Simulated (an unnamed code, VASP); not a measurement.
**Sb in VASP and in the unnamed code**

File POSCAR:

```
Sb
1.0
    2.1691694867      1.2523705870      3.8785546406
   -2.1691694867      1.2523705870      3.8785546406
    0.0000000000     -2.5047411743      3.8785546405
Sb
2
Direct
    0.2313297335      0.2313297335      0.2313297335
    0.7686702665      0.7686702665      0.7686702665
```

INCAR.step1

```
SYSTEM = Sb
PREC = Accurate ; ENCUT = 550
ISMEAR = 0 ; SIGMA = 0.05
LREAL = .False. ; LASPH = .True.
NELM = 120 ; NBANDS = 22
GGA = PE ; ALGO = Normal
EDIFF = 1E-5 ; LWAVE = .True.
LCHARG = .False. ; GGA_COMPAT = .False.
```

Contents of INCAR.step2:

```
SYSTEM = Sb
PREC = Accurate ; ENCUT = 550
EDIFF = 1E-6 ; ISMEAR = 0
SIGMA = 0.05 ; LREAL = .False.
LASPH = .True. ; NELM = 120
ALGO = Normal ; ISIF = 2
LWAVE = .False. ; LCHARG = .True.
METAGGA = R2SCAN ; LMIXTAU = .True.
LELF = .True. ; LVHAR = .True.
NBANDS = 22 ; ISTART = 1
GGA_COMPAT = .False.
```

The input KPOINTS:

```
Automatic mesh
0
Gamma
  12 12 12
  0 0 0
```

Input for the unnamed code:

```yaml
crystal:
  lattice:
    - [2.1691694867, 1.252370587, 3.8785546406]
    - [-2.1691694867, 1.252370587, 3.8785546406]
    - [0.0, -2.5047411743, 3.8785546405]
  atoms:
    - { symbol: Sb, position: [0.2313297335, 0.2313297335, 0.2313297335] }
    - { symbol: Sb, position: [0.7686702665, 0.7686702665, 0.7686702665] }
basis:
  ecutwfc: 500
  ecutrho_ratio: 4
kpoints:
  mp_grid: { grid: [12, 12, 12] }
  band_path:
    path:
      - [[0.0, 0.0, 0.0], [0.5, 0.5, 0.5], [0.76382536, 0.23617464, 0.5]]
      - [[0.5, -0.23617464, 0.23617464], [0.5, 0.0, 0.0], [0.0, 0.0, 0.0], [0.36808732, -0.36808732, 0.0]]
      - [[0.63191268, 0.0, 0.36808732], [0.5, 0.0, 0.5], [0.0, 0.0, 0.0]]
    npoints: 14
hamiltonian:
  xc: r2scan
scf:
  occupations: { method: gaussian, width: 0.05 }
  n_extra_bands: 9
output:
  forces: true
  stress: true
  eigenvalues: true
  populations: true
  dos: { projected: true, de: 0.02, nscf_kmesh: { grid: [18, 18, 18] } }
  bader: true
```

Alike in both runs: task single point; functional r2SCAN; k mesh 12 × 12 × 12; occupations gaussian, width 0.05 eV; no spin polarisation.

|  | VASP | unnamed code |
| --- | --- | --- |
| version | VASP 6.6.1 | unnamed code |
| potentials or method | VASP PAW PBE potentials, release 64 (Sb_d_GW) | scalar-relativistic, plane waves, PAW |
| plane-wave cutoff (eV) | 550 | 500 |
| valence electrons in the cell | 30 | 30 |

VASP gave:

| Property | Result |
| --- | --- |
| gap on the k mesh at the Fermi level (eV) | none |
| pressure (GPa) | 0.0 |
| traceless stress, the component that is largest in VASP (GPa) | -0.07 |
| rms of the force components (eV/Å) | 0.007 |

**Question.** Which values does the unnamed code return?

**Answer.** gap on the k mesh at the Fermi level (eV): none; pressure (GPa): 0.0; traceless stress, the component that is largest in VASP (GPa): -0.06; rms of the force components (eV/Å): 0.003.

VASP's potentials were made for PBE, not for r2SCAN. Atom by atom the forces differ by 0.010 eV/Å (rms over components). A gap of «none» marks a metal or a gap that the smearing closes.

Spin-orbit coupling is off throughout.
